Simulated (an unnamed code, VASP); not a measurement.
# One calculation of W, two programs

```
W
1.0
     3.23177    0.00000    0.00000
     0.00000    3.23177    0.00000
     0.00000    0.00000    3.23177
W
2
Direct
  0.00000 0.00000 0.00000
  0.50000 0.50000 0.50000
```

Change from the starting cell: equal strain along all axes, cell held, atoms relaxed: +2.0 %.

Alike in both runs: task single point; functional r2SCAN; k mesh 16 × 16 × 16; occupations gaussian, width 0.1 eV; no spin polarisation.

```csv
,VASP,unnamed code
version,VASP 6.6.1,unnamed code
potentials or method,"VASP PAW PBE potentials, release 64 (W_sv)","scalar-relativistic, plane waves, PAW"
plane-wave cutoff (eV),520,500
valence electrons in the cell,28,28
```

|  | VASP | unnamed code | unnamed code less VASP |
| --- | --- | --- | --- |
| gap on the k mesh at the Fermi level (eV) | none | none | - |
| pressure (GPa) | -15.6 | -16.6 | -0.95 |

VASP's potentials were made for PBE, not for r2SCAN. A gap of «none» marks a metal or a gap that the smearing closes.

Neither program's run includes spin-orbit coupling.

Time and hardware:

- unnamed code: 21 s of wall time on 1 thread of an Intel Xeon at 2.5 GHz (Skylake/Cascade Lake), started by `dft run input.yaml --threads 1 --pin off --max-ram 2560MiB --backend cpu --events-out ev --progress --plain --runs-dir out`.

Each run was timed once on a shared host, so it is rough. A time includes anything else that the run computed. The unnamed code was a development build. These times show the scale of the cost.
